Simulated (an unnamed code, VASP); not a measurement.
# TaN in VASP and in the unnamed code

File INCAR:

```
ALGO = Normal
EDIFF = 1E-6
EDIFFG = -0.04
ENCUT = 600
GGA = PE
IBRION = 2
ISIF = 3
ISMEAR = 0
LASPH = T
LCHARG = F
LREAL = F
LWAVE = F
NELM = 80
NSW = 90
PREC = Accurate
SIGMA = 0.1
```

The input KPOINTS:

```
k-points
0
Gamma
  4 4 6
```

The input POSCAR:

```
TaN
1.0
    2.6582266300     -4.4479557200      0.0000000000
    2.6582266300      4.4479557200      0.0000000000
    0.0000000000      0.0000000000      2.8685001300
Ta N
3 3
Direct
    0.0000000000      0.0000000000      0.0000000000
    0.7089308000      0.2910692000      0.5000000000
    0.2910692000      0.7089308000      0.5000000000
    0.5000000000      0.5000000000      0.0000000000
    0.0000000000      0.5000000000      0.0000000000
    0.5000000000      0.0000000000      0.0000000000
```

Input for the unnamed code:

```yaml
crystal:
  lattice:
    - [2.65822663, -4.44795572, 0.0]
    - [2.65822663, 4.44795572, 0.0]
    - [0.0, 0.0, 2.86850013]
  atoms:
    - { symbol: Ta, position: [0.0, 0.0, 0.0] }
    - { symbol: Ta, position: [0.7089308, 0.2910692, 0.5] }
    - { symbol: Ta, position: [0.2910692, 0.7089308, 0.5] }
    - { symbol: "N", position: [0.5, 0.5, 0.0] }
    - { symbol: "N", position: [0.0, 0.5, 0.0] }
    - { symbol: "N", position: [0.5, 0.0, 0.0] }
basis:
  ecutwfc: 420
kpoints:
  mp_grid: { grid: [4, 4, 6] }
hamiltonian:
  xc: pbe
scf:
  occupations: { method: gaussian, width: 0.1 }
  lower_state_search: "off"
output:
  forces: true
  stress: true
  eigenvalues: true
relax:
  adjacent_minimum: "off"
  f_tol: 0.04
  max_steps: 70
  cell: { stress_tol: 0.4 }
```

Alike in both runs: task relaxation of cell and atoms; functional PBE; k mesh 4 × 4 × 6; occupations gaussian, width 0.1 eV; no spin polarisation.

|  | VASP | unnamed code |
| --- | --- | --- |
| version | VASP 6.6.1 | unnamed code |
| potentials or method | VASP PAW PBE potentials, release 64 (Ta_pv, N) | scalar-relativistic, plane waves, PAW |
| plane-wave cutoff (eV) | 600 | 420 |
| valence electrons in the cell | 48 | 54 |

|  | VASP | unnamed code | unnamed code less VASP |
| --- | --- | --- | --- |
| gap on the k mesh at the Fermi level, each at its own relaxed structure (eV) | none | none | - |
| relaxed volume (Å³/atom) | 11.73 | 11.71 | -0.017 |
| relaxed length of the cell vector where the two differ most in proportion (Å) | 2.917 | 2.916 | -0.0011 |

A gap of «none» marks a metal or a gap that the smearing closes. VASP's potentials hold 48 valence electrons a cell and the unnamed code's 54, so a difference there can come from the potentials and not from the codes.

The k mesh is coarse, so the values compare programs but aren't converged. Spin-orbit coupling is off throughout.

How long it took:

- unnamed code: 58 s of wall time on 1 thread of an Intel Xeon at 2.5 GHz (Skylake/Cascade Lake), started by `dft run input.yaml --threads 1 --pin off --max-ram 2560MiB --backend cpu --events-out ev --progress --plain --runs-dir out`.

Each run was timed once on a shared host, so it is rough. The unnamed code's time covers its whole relaxation, of 7 steps. The unnamed code was a development build.
